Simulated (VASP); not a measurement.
WSe2: single point with PBE

WSe2, a slab with vacuum:

```
Se W
1.0
     3.29000    0.00000    0.00000
    -1.64500    2.84922    0.00000
     0.00000    0.00000   26.75794
Se W
2 1
Direct
  0.33333 0.66667 0.43686
  0.33333 0.66667 0.56314
  0.66667 0.33333 0.50000
```

* Program: VASP 6.6.1
* Task: single point
* Functional: PBE
* Potentials or basis: VASP PAW PBE potentials, release 64 (Se, W_sv)
* Cutoff: 400 eV
* k mesh: 12 × 12 × 1
* Occupations: gaussian, width 0.02 eV
* Spin: no spin polarisation
* Dipole correction: yes
* Further INCAR settings: ALGO = Normal; EDIFF = 1e-06; NBANDS = 20; NELMDL = -8

| Property | Result |
| --- | --- |
| Largest force | 0.047 eV/Å |
| Band gap on the k mesh | 1.64 eV (least direct gap 1.66 eV) |

Forces in eV/Å, atoms in the order of the input:
```
Se   0.000  0.000 -0.047
Se   0.000  0.000  0.047
W    0.000  0.000  0.000
```

Levels at points of the mesh, in eV from the valence-band top:
| k point | band 10 | band 11 | band 12 | band 13 | band 14 | band 15 | band 16 | band 17 |
| --- | --- | --- | --- | --- | --- | --- | --- | --- |
| (0.00, 0.00, 0.00) | -2.26 | -1.16 | -1.16 | -0.43 | 2.97 | 2.97 | 3.12 | 3.12 |
| (0.50, 0.00, 0.00) | -2.94 | -2.21 | -1.02 | -0.87 | 2.46 | 2.78 | 3.69 | 4.38 |

Run time: 2.2 min on 1 thread of Intel Xeon 8481C (shared host), peak memory 0.33 GiB.

Caveat: spin-orbit coupling is left out, which moves the levels of the heavy elements.
